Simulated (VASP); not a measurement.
## SiC: single point with r2SCAN

Crystal: SiC.

```xyz
12
Lattice="4.3480 0.0000 0.0000 0.0000 2.1740 -2.1740 0.0000 8.6433 8.6433" Properties=species:S:1:pos:R:3 pbc="T T T"
Si    0.0000    5.9784    5.9784
Si    2.1740    1.6304   -0.5436
Si    0.0000    1.6304    1.6304
Si    2.1740    3.8044    1.6304
Si    0.0000    3.8044    3.8044
Si    2.1740    5.9784    3.8044
C     3.2610    2.7174    2.7174
C     1.0870    4.8914    2.7174
C     3.2610    4.8914    4.8914
C     1.0870    7.0654    4.8914
C     3.2610    0.5434    0.5434
C     1.0870    2.7174    0.5434
```

This cell differs from its parent crystal: the distance across one plane changed.

```
Program             : VASP 6.6.1
Task                : single point
Functional          : r2SCAN
Potentials or basis : VASP PAW PBE potentials, release 64 (Si, C)
Cutoff              : 520 eV
k mesh              : 6 × 9 × 3
Occupations         : gaussian, width 0.05 eV
Spin                : no spin polarisation
```

```yaml
Pressure: -4.3 GPa
Largest_force: 3.649 eV/Å
Band_gap_on_the_k_mesh: 0.48 eV (least direct gap 0.55 eV)
```

Forces in eV/Å, atoms in the order of the input:
```
Si   3.183 -1.262 -1.262
Si   3.183  1.262  1.262
Si  -0.370 -0.737 -0.737
Si   0.350  0.014  0.014
Si   0.350 -0.014 -0.014
Si  -0.370  0.737  0.737
C   -0.109  0.213  0.213
C   -0.109 -0.213 -0.213
C   -0.997  0.370  0.370
C   -2.057  0.437  0.437
C   -2.057 -0.437 -0.437
C   -0.997 -0.370 -0.370
```

Stress tensor (GPa, compression positive):
```
-6.25  0.00  0.00
 0.00 -3.38 -0.83
 0.00 -0.83 -3.38
```

Levels at points of the mesh, in eV from the valence-band top:
```
           k point  band 22  band 23  band 24  band 25  band 26  band 27
(0.00, 0.00, 0.00)    -0.53    -0.52    -0.30     1.35     1.67     2.28
(0.50, 0.00, 0.00)    -1.19    -0.40    -0.40     0.95     0.95     4.77
```

Wall time 7.9 min on 1 thread of AMD EPYC 9R45 96-Core Processor (Zen 5), on a shared host, peak memory 0.35 GiB.

Caveat: the cell differs from its parent crystal (the distance across one plane changed); the cell stands under tension; semilocal functionals underestimate gaps, and a narrow one can read as zero; the PAW data sets were made with another functional, which shifts forces and pressure a little. A k mesh can miss the band edges.
